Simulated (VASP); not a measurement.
# Sb (P-6m2) in VASP: single point with PBE

Aim: the single point of Sb with PBE.

Everything below comes from runs of VASP 6.6.1. Logs are shortened: lines on timing, memory, paths and dates and some standing lists are left out, and cuts for length are marked.

## (1) The cell of the first run

The structure is hexagonal, space group P-6m2 (No. 187). Conventional cell: a = 4.240 Å, b = 4.240 Å, c = 6.620 Å, α = 90.00°, β = 90.00°, γ = 120.00°. Within 3.8 Å of Sb (site symmetry 3m) lie 5 Sb at 2.87 to 3.75 Å. Within 4.3 Å of Sb (site symmetry -6m2) lie 12 Sb at 3.08 to 4.24 Å.

The cell was generated, and may not be a known phase.

## (2) Single point, PBE

File INCAR:

```
ALGO = Normal
EDIFF = 1E-6
ENCUT = 500
GGA = PE
GGA_COMPAT = F
ISIF = 2
ISMEAR = 0
LASPH = T
LCHARG = F
LREAL = F
LWAVE = F
NBANDS = 14
NELM = 120
PREC = Accurate
SIGMA = 0.1
```

File KPOINTS:

```
k-points
0
Gamma
  6 6 4
```

File POSCAR:

```
Sb
1.0
    4.2403507166      0.0000000000      0.0000000000
   -2.1201753583      3.6722514415      0.0000000000
    0.0000000000      0.0000000000      6.6199317267
Sb
3
Direct
    0.6666666667      0.3333333333      0.7165012481
    0.6666666667      0.3333333333      0.2834987519
    0.0000000000      0.0000000000      0.0000000000
```

Potentials or basis: VASP PAW PBE potentials, release 64 (Sb).

Command:

```console
$ cat potpaw_PBE.64/Sb/POTCAR > POTCAR
$ mpirun -np 1 vasp_std > vasp.out
```

OUTCAR:

```text
EDIFF = 1E-6
   ENCUT = 500
   GGA = PE
   ISIF = 2
   ISMEAR = 0
   LASPH = T
   LREAL = F
   NELM = 120
   PREC = Accurate

 ion  position               nearest neighbor table
   1  0.667  0.333  0.717-   2 2.87   3 3.08   3 3.08   3 3.08   2 3.75
   2  0.667  0.333  0.283-   1 2.87   3 3.08   3 3.08   3 3.08   1 3.75
   3  0.000  0.000  0.000-   1 3.08   2 3.08   1 3.08   2 3.08   1 3.08   2 3.08

  LATTYP: Found a hexagonal cell.
 ALAT       =     4.2403507166
 C/A-ratio  =     1.5611755180

  Lattice vectors:

 A1 = (   4.2403507166,   0.0000000000,   0.0000000000)
 A2 = (  -2.1201753583,   3.6722514415,   0.0000000000)
 A3 = (   0.0000000000,   0.0000000000,   6.6199317267)

Analysis of symmetry for initial positions (statically):
=====================================================================
 Subroutine PRICEL returns:
 Original cell was already a primitive cell.

 Routine SETGRP: Setting up the symmetry group for a
 hexagonal supercell.

 Subroutine GETGRP returns: Found 12 space group operations
 (whereof 12 operations were pure point group operations)
 out of a pool of 24 trial point group operations.

The static configuration has the point symmetry D_3h.

Analysis of symmetry for dynamics (positions and initial velocities):
=====================================================================
 Subroutine PRICEL returns:
 Original cell was already a primitive cell.

 Routine SETGRP: Setting up the symmetry group for a
 hexagonal supercell.

 Subroutine GETGRP returns: Found 12 space group operations
 (whereof 12 operations were pure point group operations)
 out of a pool of 24 trial point group operations.

The dynamic configuration has the point symmetry D_3h.

 Subroutine INISYM returns: Found 12 space group operations
 (whereof 12 operations are pure point group operations),
 and found     1 'primitive' translations

----------------------------------------------------------------------------------------

                                     Primitive cell

  volume of cell :     103.0832

  direct lattice vectors                    reciprocal lattice vectors
     4.240350717  0.000000000  0.000000000     0.235829550  0.136156254  0.000000000
[... 92 lines left out ...]
   POTIM  = 0.5000    time-step for ionic-motion
   TEBEG  =    0.0;   TEEND  =   0.0 temperature during run
   PSTRESS=    0.0 pullay stress
   NELECT =      15.0000    total number of electrons
   NUPDOWN=      -1.0000    fix difference up-down
   EMIN   =  10.00;   EMAX   =-10.00  energy-range for DOS
   EFERMI =   0.00;   METHOD = LEGACY
   ISMEAR =     0;   SIGMA  =   0.10  broadening in eV -4-tet -1-fermi 0-gaus
   EFERMI_NEDOS =   21; number of points for ismear=-14 and -15
   IALGO  =     38    algorithm
   IMIX   =      4    mixing-type and parameters
     AMIX     =   0.40;   BMIX     =  1.00
     AMIX_MAG =   1.60;   BMIX_MAG =  1.00
  volume/ion in A,a.u.               =      34.36       231.88
  Fermi-wavevector in a.u.,A,eV,Ry     =   0.861078  1.627202 10.088121  0.741456
  Thomas-Fermi vector in A             =   1.978679
   LORBIT       =      0    0 simple, 1 ext, 2 COOP (PROOUT), +10 PAW based schemes
   GGA     = PE    functional components
   LHFCALC =     F    Hartree Fock is set to
   AEXX    =    0.0000 exact exchange contribution
   IVDW    =     0    specifies the selected vdW correction
   LEPSILON=     F    determine dielectric tensor
   LRPA    =     F    only Hartree local field effects (RPA)
 non-spin polarized calculation
 Gauss-broadening in eV      SIGMA  =   0.10
  energy-cutoff  :      500.00
  volume of cell :      103.08
 maximum number of plane-waves:      2659
 NGX is ok and might be reduce to    32

 number of electron      15.0000000 magnetization

 Free energy of the ion-electron system (eV)
  ---------------------------------------------------
  ext. energy  EPLUGINS =         0.00000000
  ---------------------------------------------------
  free energy    TOTEN  =       -11.51220267 eV

  energy without entropy =      -11.50383954  energy(sigma->0) =      -11.50802111

 E-fermi :   5.5885     XC(G=0):  -8.9279

 val. band max:        5.5314351114   @ k =   0.1667   0.0000   0.2500
 cond. band min:       5.6207498351   @ k =   0.1667   0.0000   0.5000
 fundamental gap:      0.0893147237
 Fermi energy:         5.5884759438

 k-point     1 :       0.0000    0.0000    0.0000
  band No.  band energies     occupation
      1      -6.4496      2.00000
      2      -3.1889      2.00000
      3      -2.3776      2.00000
      4       4.3694      2.00000
      5       4.3694      2.00000
      6       4.4641      2.00000
      7       6.3329      0.00000
      8       7.0642      0.00000
      9       7.0642      0.00000
     10       7.1874      0.00000
     11       7.1874      0.00000
     12       9.8325      0.00000
     13       9.9130      0.00000
     14      11.5213      0.00000
[... 326 lines left out ...]
      1      -3.8138      2.00000
      2      -3.6736      2.00000
      3      -3.1841      2.00000
      4       1.5703      2.00000
      5       1.7016      2.00000
      6       3.2060      2.00000
      7       4.1900      2.00000
      8       4.5225      2.00000
      9       6.7264      0.00000
     10       7.9174      0.00000
     11       8.4411      0.00000
     12      10.4239      0.00000
     13      11.4291      0.00000
     14      12.1162      0.00000

------------------------ aborting loop because EDIFF is reached ----------------------------------------

  FORCE on cell =-STRESS in cart. coord.  units (eV):
  Direction    XX          YY          ZZ          XY          YZ          ZX
  --------------------------------------------------------------------------------------
  -------------------------------------------------------------------------------------
  Total        0.1611316      0.1611316      0.0767450      0.0000000      0.0000000     -0.0000000
  in kB        2.5043998      2.5043998      1.1928150      0.0000000      0.0000000     -0.0000000
  external PRESSURE =       2.0672049 kB  Pullay stress =       0.0000000 kB

 VOLUME and BASIS-vectors are now :
 -----------------------------------------------------------------------------
  energy-cutoff  :      500.00
  volume of cell :      103.08
      direct lattice vectors                 reciprocal lattice vectors
     4.240350717  0.000000000  0.000000000     0.235829550  0.136156254  0.000000000
    -2.120175358  3.672251441  0.000000000     0.000000000  0.272312508  0.000000000
     0.000000000  0.000000000  6.619931727     0.000000000  0.000000000  0.151058960

 POSITION                                       TOTAL-FORCE (eV/Angst)
 -----------------------------------------------------------------------------------
      2.12018      1.22408      4.74319        -0.000000      0.000000     -0.009146
      2.12018      1.22408      1.87674        -0.000000      0.000000      0.009146
      0.00000      0.00000      0.00000         0.000000      0.000000      0.000000
 -----------------------------------------------------------------------------------
    total drift:                               -0.000000      0.000000      0.000000

  FREE ENERGIE OF THE ION-ELECTRON SYSTEM (eV)
  ---------------------------------------------------
  free  energy   TOTEN  =       -11.5122026711 eV

  energy  without entropy=      -11.5038395443  energy(sigma->0) =      -11.50802111
```

stdout:

```text
POSCAR found type information on POSCAR Sb
 POSCAR found :  1 types and       3 ions
 scaLAPACK will be used
 LDA part: xc-table for (Slater+PW92), standard interpolation
 POSCAR, INCAR and KPOINTS ok, starting setup
 FFT: planning ... GRIDC
 FFT: planning ... GRID_SOFT
 FFT: planning ... GRID
 WAVECAR not read
 entering main loop
```

It took 41 s on 1 thread of Intel Xeon 8481C, shared host; peak memory 0.21 GiB.

What came out:

- Free energy: -11.5122 eV
- Pressure: 0.2 GPa
- Largest force: 0.009 eV/Å
- Band gap on the k mesh: zero (an odd number of electrons rules out a gap without spin polarisation)

Forces on the atoms (eV/Å):
```
Sb   0.000  0.000 -0.009
Sb   0.000  0.000  0.009
Sb   0.000  0.000  0.000
```

Stress tensor (GPa, compression positive):
```
0.25 0.00 0.00
0.00 0.25 0.00
0.00 0.00 0.12
```

Levels at points of the mesh, in eV from the Fermi level:
| k point | band 4 | band 5 | band 6 | band 7 | band 8 | band 9 | band 10 | band 11 |
| --- | --- | --- | --- | --- | --- | --- | --- | --- |
| (0.00, 0.00, 0.00) | -1.22 | -1.22 | -1.12 | 0.74 | 1.48 | 1.48 | 1.60 | 1.60 |
| (0.50, 0.00, 0.00) | -4.87 | -3.36 | -2.61 | -1.84 | 0.67 | 1.01 | 2.22 | 2.63 |
| (0.00, 0.00, 0.50) | -3.20 | -0.87 | -0.87 | 0.31 | 0.31 | 1.30 | 2.25 | 2.25 |
| (0.50, 0.00, 0.50) | -4.17 | -2.29 | -2.16 | -1.62 | -0.61 | 0.49 | 1.42 | 2.58 |

Caveat: spin-orbit coupling is left out, which moves the levels of the heavy elements; an odd number of electrons without spin polarisation forces a metal; a magnetic or distorted state may lie lower.

The gap in the log of VASP goes by the Fermi energy; the results here count the filled bands.